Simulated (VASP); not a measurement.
## Ca8IF15 (a cell with a defect): electric field gradients with PBE

The system is Ca8IF15 (a cell with a defect).

```
Ca I F
1.0
     0.00000    5.46200    5.46200
     5.46200    0.00000    5.46200
     5.46200    5.46200    0.00000
Ca I F
8 1 15
Direct
  0.00000 0.00000 0.00000
  0.00000 0.00000 0.50000
  0.00000 0.50000 0.00000
  0.00000 0.50000 0.50000
  0.50000 0.00000 0.00000
  0.50000 0.00000 0.50000
  0.50000 0.50000 0.00000
  0.50000 0.50000 0.50000
  0.12500 0.12500 0.12500
  0.12500 0.12500 0.62500
  0.12500 0.62500 0.12500
  0.12500 0.62500 0.62500
  0.62500 0.12500 0.12500
  0.62500 0.12500 0.62500
  0.62500 0.62500 0.12500
  0.62500 0.62500 0.62500
  0.37500 0.37500 0.37500
  0.37500 0.37500 0.87500
  0.37500 0.87500 0.37500
  0.37500 0.87500 0.87500
  0.87500 0.37500 0.37500
  0.87500 0.37500 0.87500
  0.87500 0.87500 0.37500
  0.87500 0.87500 0.87500
```

```json
{
  "Program": "VASP 6.6.1",
  "Task": "electric field gradients",
  "Functional": "PBE",
  "Potentials or basis": "VASP PAW PBE potentials, release 64 (Ca_sv, I, F)",
  "Cutoff": "520 eV",
  "k mesh": "3 × 3 × 3",
  "Occupations": "methfessel-paxton, width 0.025 eV",
  "Spin": "no spin polarisation",
  "Dipole correction": "no",
  "Further INCAR settings": "ALGO = Normal; EDIFF = 1e-08; NBANDS = 114"
}
```

```yaml
Pressure: 16.5 GPa
Largest_force: 7.293 eV/Å
Band_gap_on_the_k_mesh: 5.93 eV
Largest_electric_field_gradient_by_atom: Ca -34.6, -0.0 (each value once); I +0.0; F -2.0, -0.0, -4.0 (each value once) V/Å²
```

Forces on the atoms (eV/Å):
```
Ca  -4.211 -4.211 -4.211
Ca   4.211  4.211 -4.211
Ca   4.211 -4.211  4.211
Ca  -0.018  0.018  0.018
Ca  -4.211  4.211  4.211
Ca   0.018 -0.018  0.018
Ca   0.018  0.018 -0.018
Ca  -0.018 -0.018 -0.018
I    0.000  0.000  0.000
F    0.000  0.000  0.061
F    0.000  0.061  0.000
F   -0.061  0.000  0.000
F    0.061  0.000  0.000
F    0.000 -0.061  0.000
F    0.000  0.000 -0.061
F    0.000  0.000  0.000
F    0.000  0.000  0.000
F    0.000  0.000  0.885
F    0.000  0.885  0.000
F   -0.885  0.000  0.000
F    0.885  0.000  0.000
F    0.000 -0.885  0.000
F    0.000  0.000 -0.885
F    0.000  0.000  0.000
```

Levels at points of the mesh, in eV from the valence-band top:
```
           k point  band 94  band 95  band 96  band 97  band 98  band 99
(0.00, 0.00, 0.00)     0.00     0.00     0.00     5.93     6.32     6.32
```

Electric field gradients, principal values (V/Å²):
| atom | least | middle | greatest (by size) |
| --- | --- | --- | --- |
| 1 Ca | 17.291 | 17.291 | -34.583 |
| 2 Ca | 17.291 | 17.291 | -34.582 |
| 3 Ca | 17.291 | 17.291 | -34.582 |
| 4 Ca | 0.015 | 0.016 | -0.031 |
| 5 Ca | 17.291 | 17.291 | -34.582 |
| 6 Ca | 0.015 | 0.016 | -0.031 |
| 7 Ca | 0.015 | 0.016 | -0.031 |
| 8 Ca | 0.016 | 0.016 | -0.032 |
| 9 I | -0.001 | 0.001 | 0.001 |
| 10 F | 0.514 | 1.486 | -2.000 |
| 11 F | 0.514 | 1.486 | -2.000 |
| 12 F | 0.509 | 1.491 | -2.000 |
| 13 F | 0.514 | 1.486 | -2.000 |
| 14 F | 0.509 | 1.491 | -2.000 |
| 15 F | 0.509 | 1.491 | -2.000 |
| 16 F | 0.002 | 0.002 | -0.004 |
| 17 F | 0.002 | 0.002 | -0.004 |
| 18 F | 1.245 | 2.742 | -3.986 |
| 19 F | 1.245 | 2.742 | -3.986 |
| 20 F | 1.241 | 2.745 | -3.986 |
| 21 F | 1.245 | 2.742 | -3.986 |
| 22 F | 1.241 | 2.745 | -3.986 |
| 23 F | 1.241 | 2.745 | -3.986 |
| 24 F | 0.002 | 0.002 | -0.004 |

It took 6.1 min on 1 thread of Intel(R) Xeon(R) Processor (Emerald Rapids), on a shared host, peak memory 0.55 GiB.

Caveat: without QUAD_EFG the Cq values of the log hold for a quadrupole moment of 1 mb, not for the nuclei; spin-orbit coupling is left out, which moves the levels of the heavy elements.
